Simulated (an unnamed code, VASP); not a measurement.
**Ga3Sb2As in VASP and in the unnamed code**

```
Ga Sb As
1.0
     4.03837    0.00000    0.00000
    -2.01918    3.49733    0.00000
     0.00000    0.00000    9.89194
Ga Sb As
3 2 1
Cartesian
  0.0000 0.0000 0.0000
  0.0000 2.3316 6.5946
  2.0192 1.1658 3.2973
  2.0192 1.1658 5.7703
  0.0000 0.0000 2.4730
  0.0000 2.3316 9.0676
```

Alike in both runs: task relaxation of cell and atoms; functional PBE; k mesh 6 × 6 × 2; occupations gaussian, width 0.1 eV; no spin polarisation.

|  | VASP | unnamed code |
| --- | --- | --- |
| version | VASP 6.6.1 | unnamed code |
| potentials or method | VASP PAW PBE potentials, release 64 (Ga_d, Sb, As), cutoff 600 eV | scalar-relativistic, plane waves, PAW |
| valence electrons in the cell | 54 | 84 |

|  | VASP | unnamed code | unnamed code less VASP |
| --- | --- | --- | --- |
| gap on the k mesh at the Fermi level, each at its own relaxed structure (eV) | none | none | - |
| relaxed volume (Å³/atom) | 28.00 | 27.88 | -0.123 |
| relaxed cell length with the largest relative difference (Å) | 4.300 | 4.292 | -0.0076 |

A gap of «none» marks a metal or a gap that the smearing closes. VASP's potentials hold 54 valence electrons a cell and the unnamed code's 84, so a difference there can come from the potentials and not from the codes.

Neither program's run includes spin-orbit coupling. Noted on VASP's run: the volume moved by over 15 %.

Time and hardware:

- unnamed code: 153 s of wall time on 1 thread of an AMD EPYC (Zen 3), started by `dft run input.yaml --threads 1 --pin off --max-ram 2560MiB --backend cpu --events-out ev --progress --plain --runs-dir out`.

Each run was timed once on a shared host, so it is rough. The unnamed code's time covers its whole relaxation, of 5 steps. The unnamed code was a development build. These times show the scale of the cost.
